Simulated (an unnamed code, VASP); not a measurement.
**One calculation of Sr2SO, two programs**

Contents of POSCAR:

```
Sr2SO
1.0
    1.9309699688      1.1148460313      6.3899980986
   -1.9309699688      1.1148460313      6.3899980986
    0.0000000000     -2.2296920626      6.3899980986
O S Sr
1 1 2
Direct
    1.0000000000      0.0000000000      0.0000000000
    0.5000000000      0.5000000000      0.5000000000
    0.2608193649      0.2608193649      0.2608193649
    0.7391806351      0.7391806351      0.7391806351
```

The input INCAR.step1:

```
SYSTEM = Sr2SO
PREC = Accurate ; ENCUT = 520
ISMEAR = 0 ; SIGMA = 0.01
LREAL = .FALSE. ; LASPH = .TRUE.
NELM = 80 ; NBANDS = 24
GGA = PE ; ALGO = Normal
EDIFF = 1E-4 ; LWAVE = .TRUE.
LCHARG = .FALSE.
```

File INCAR.step2:

```
SYSTEM = Sr2SO
PREC = Accurate ; ENCUT = 520
EDIFF = 1E-6 ; ISMEAR = 0
SIGMA = 0.01 ; LREAL = .FALSE.
LASPH = .TRUE. ; NELM = 80
ALGO = Normal ; ISIF = 2
LWAVE = .FALSE. ; LCHARG = .FALSE.
METAGGA = R2SCAN ; LMIXTAU = .TRUE.
NBANDS = 24 ; ISTART = 1
```

File KPOINTS:

```
Automatic mesh
0
G
  6 6 6
  0 0 0
```

Input for the unnamed code:

```yaml
crystal:
  lattice:
    - [1.9309699688, 1.1148460313, 6.3899980986]
    - [-1.9309699688, 1.1148460313, 6.3899980986]
    - [0.0, -2.2296920626, 6.3899980986]
  atoms:
    - { symbol: O, position: [1.0, 0.0, 0.0] }
    - { symbol: S, position: [0.5, 0.5, 0.5] }
    - { symbol: Sr, position: [0.2608193649, 0.2608193649, 0.2608193649] }
    - { symbol: Sr, position: [0.7391806351, 0.7391806351, 0.7391806351] }
kpoints:
  mp_grid: { grid: [6, 6, 6] }
hamiltonian:
  xc: r2scan
scf:
  occupations: { method: fixed }
  n_extra_bands: 5
output:
  forces: true
  stress: true
  eigenvalues: true
```

Alike in both runs: task single point; functional r2SCAN; k mesh 6 × 6 × 6; no spin polarisation.

|  | VASP | unnamed code |
| --- | --- | --- |
| version | VASP 6.6.1 | unnamed code |
| potentials or method | VASP PAW PBE potentials, release 64 (O, S, Sr_sv) | plane waves, PAW |
| plane-wave cutoff (eV) | 520 | 500 |
| occupations | gaussian, width 0.01 eV | fixed |
| valence electrons in the cell | 32 | 32 |

The unnamed code gave:

| Property | Result |
| --- | --- |
| gap on the k mesh at the Fermi level (eV) | 2.73 |
| pressure (GPa) | 4.8 |
| traceless stress, the component that is largest in VASP (GPa) | 0.10 |
| rms of the force components (eV/Å) | 0.061 |

Problem. Estimate VASP's values.

Solution. gap on the k mesh at the Fermi level (eV): 2.70; pressure (GPa): 5.1; traceless stress, the component that is largest in VASP (GPa): 0.11; rms of the force components (eV/Å): 0.057.

VASP's potentials were made for PBE, not for r2SCAN. Atom by atom the forces differ by 0.004 eV/Å (rms over components).

Cost of the runs:

- unnamed code: 5 s of wall time on 2 threads of an Arm Neoverse V1, started by `dft run input.yaml --threads 2 --pin off --max-ram 2764MiB --backend cpu --events-out ev --progress --plain --runs-dir out`.

Each run was timed once on a shared host, so it is rough. A time includes anything else that the run computed. The unnamed code was a development build.
